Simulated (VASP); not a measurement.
# Ir in VASP: a series of runs, part 2 of 2

VASP 6.6.1. Earlier steps stand in the parts before.

## (3) Single point, LDA

This run uses another cell than the first one.

INCAR reads:

```
SYSTEM = Ir
PREC = Accurate
ENCUT = 420
EDIFF = 1E-6
ISMEAR = -1
SIGMA = 0.1
LREAL = .FALSE.
LASPH = .TRUE.
NELM = 120
ALGO = Normal
ISIF = 2
LWAVE = .FALSE.
LCHARG = .FALSE.
LDIPOL = .TRUE.
IDIPOL = 3
DIPOL = 0.5 0.5 0.500
NBANDS = 50
GGA_COMPAT = .FALSE.
NELMDL = -8
```

KPOINTS reads:

```
Automatic mesh
0
G
  15 11 1
  0 0 0
```

POSCAR reads:

```
Ir
1.0
    2.6956178604      0.0000000000      0.0000000000
    0.0000000000      3.8121793371      0.0000000000
    0.0000000000      0.0000000000     18.1238000000
Ir
5
Direct
    0.0000000000      0.0000000000      0.3586453453
    0.5000000000      0.5000000000      0.4217949187
    0.0000000000      0.0000000000      0.4999999996
    0.5000000000      0.5000000000      0.5782050836
    0.0000000000      0.0000000000      0.6413546547
```

Potentials or basis: VASP PAW LDA potentials, release 64 (Ir_sv_GW).

Command:

```bash
> cat potpaw_LDA.64/Ir_sv_GW/POTCAR > POTCAR
> mpirun -np 1 vasp_std > vasp.out
```

OUTCAR:

```text
SYSTEM = Ir
   PREC = Accurate
   ENCUT = 420
   EDIFF = 1E-6
   ISMEAR = -1
   LREAL = .FALSE.
   LASPH = .TRUE.
   NELM = 120
   ISIF = 2
   NELMDL = -8

 ion  position               nearest neighbor table
   1  0.000  0.000  0.359-   3 2.56   2 2.60   2 2.60   2 2.60   2 2.60
   2  0.500  0.500  0.422-   1 2.60   1 2.60   1 2.60   1 2.60   3 2.73   3 2.73   3 2.73   3 2.73
                             4 2.83
   3  0.000  0.000  0.500-   1 2.56   5 2.56   2 2.73   2 2.73   2 2.73   2 2.73   4 2.73   4 2.73
                             4 2.73   4 2.73
   4  0.500  0.500  0.578-   5 2.60   5 2.60   5 2.60   5 2.60   3 2.73   3 2.73   3 2.73   3 2.73
                             2 2.83
   5  0.000  0.000  0.641-   3 2.56   4 2.60   4 2.60   4 2.60   4 2.60

  LATTYP: Found a simple orthorhombic cell.
 ALAT       =     2.6956178604
 B/A-ratio  =     1.4142135624
 C/A-ratio  =     6.7234307452

  Lattice vectors:

 A1 = (   2.6956178604,   0.0000000000,   0.0000000000)
 A2 = (   0.0000000000,   3.8121793371,   0.0000000000)
 A3 = (   0.0000000000,   0.0000000000,  18.1238000000)

Analysis of symmetry for initial positions (statically):
=====================================================================
 Subroutine PRICEL returns:
 Original cell was already a primitive cell.

 Routine SETGRP: Setting up the symmetry group for a
 simple orthorhombic supercell.

 Subroutine GETGRP returns: Found  8 space group operations
 (whereof  8 operations were pure point group operations)
 out of a pool of  8 trial point group operations.

The static configuration has the point symmetry D_2h.

Analysis of symmetry for dynamics (positions and initial velocities):
=====================================================================
 Subroutine PRICEL returns:
 Original cell was already a primitive cell.

 Routine SETGRP: Setting up the symmetry group for a
 simple orthorhombic supercell.

 Subroutine GETGRP returns: Found  8 space group operations
 (whereof  8 operations were pure point group operations)
 out of a pool of  8 trial point group operations.

The dynamic configuration has the point symmetry D_2h.

 Subroutine INISYM returns: Found  8 space group operations
[... 132 lines left out ...]
   LEPSILON=     F    determine dielectric tensor
   LRPA    =     F    only Hartree local field effects (RPA)
 non-spin polarized calculation
  energy-cutoff  :      420.00
  volume of cell :      186.24
 maximum number of plane-waves:      3686
 NGX is ok and might be reduce to    18

 number of electron      84.9999999 magnetization

 dipolmoment           0.000000      0.000000     -0.000001 electrons x Angstroem

 Free energy of the ion-electron system (eV)
  ---------------------------------------------------
  ext. energy  EPLUGINS =         0.00000000
  ---------------------------------------------------
  free energy    TOTEN  =       -50.10450249 eV

  energy without entropy =      -49.86734087  energy(sigma->0) =      -49.98592168

 E-fermi :   1.6025     XC(G=0):  -6.7509

 val. band max:        1.5970512684   @ k =   0.1333   0.4545   0.0000
 cond. band min:       1.6034761491   @ k =   0.2667   0.1818   0.0000
 fundamental gap:      0.0064248807
 Fermi energy:         1.6024711111

 k-point     1 :       0.0000    0.0000    0.0000
  band No.  band energies     occupation
      1     -90.7856      2.00000
      2     -90.7425      2.00000
      3     -90.7230      2.00000
      4     -90.2663      2.00000
      5     -90.2658      2.00000
      6     -48.2661      2.00000
[... 1261 lines left out ...]
     49       6.1547      0.00000
     50       6.2653      0.00000

 [... further k-points ...]

------------------------ aborting loop because EDIFF is reached ----------------------------------------

 vacuum level on the upper side and lower side of the slab       (xc-potential included)        -0.304        -0.304

  FORCE on cell =-STRESS in cart. coord.  units (eV):
  Direction    XX          YY          ZZ          XY          YZ          ZX
  --------------------------------------------------------------------------------------
  -------------------------------------------------------------------------------------
  Total       -6.8489756     -2.6679850     -0.4425229      0.0000000      0.0000000      0.0000000
  in kB      -58.9189897    -22.9516051     -3.8068471      0.0000000      0.0000000      0.0000000
  external PRESSURE =     -28.5591473 kB  Pullay stress =       0.0000000 kB

 VOLUME and BASIS-vectors are now :
 -----------------------------------------------------------------------------
  energy-cutoff  :      420.00
  volume of cell :      186.24
      direct lattice vectors                 reciprocal lattice vectors
     2.695617860  0.000000000  0.000000000     0.370972464  0.000000000  0.000000000
     0.000000000  3.812179337  0.000000000     0.000000000  0.262317145  0.000000000
     0.000000000  0.000000000 18.123800000     0.000000000  0.000000000  0.055176067

 POSITION                                       TOTAL-FORCE (eV/Angst)
 -----------------------------------------------------------------------------------
      0.00000      0.00000      6.50002         0.000000      0.000000     -0.119217
      1.34781      1.90609      7.64453         0.000000      0.000000      0.012268
      0.00000      0.00000      9.06190         0.000000      0.000000     -0.000000
      1.34781      1.90609     10.47927         0.000000      0.000000     -0.012268
      0.00000      0.00000     11.62378        -0.000000     -0.000000      0.119217
 -----------------------------------------------------------------------------------
    total drift:                                0.000000      0.000000     -0.000295

  FREE ENERGIE OF THE ION-ELECTRON SYSTEM (eV)
  ---------------------------------------------------
  free  energy   TOTEN  =       -50.1045024949 eV

  energy  without entropy=      -49.8673408676  energy(sigma->0) =      -49.98592168

 vacuum level on the upper side and lower side of the slab         6.432         6.432
```

It took 9.1 min on 1 thread of Intel Xeon Platinum 8488C (Sapphire Rapids), shared host; peak memory 0.36 GiB.

Results:

* Free energy: -50.1045 eV
* Largest force: 0.119 eV/Å
* Band gap on the k mesh: zero (an odd number of electrons rules out a gap without spin polarisation)

Forces on the atoms (eV/Å):
```
Ir   0.000  0.000 -0.119
Ir   0.000  0.000  0.012
Ir   0.000  0.000  0.000
Ir   0.000  0.000 -0.012
Ir   0.000  0.000  0.119
```

Caveat: spin-orbit coupling is left out, which moves the levels of the heavy elements.
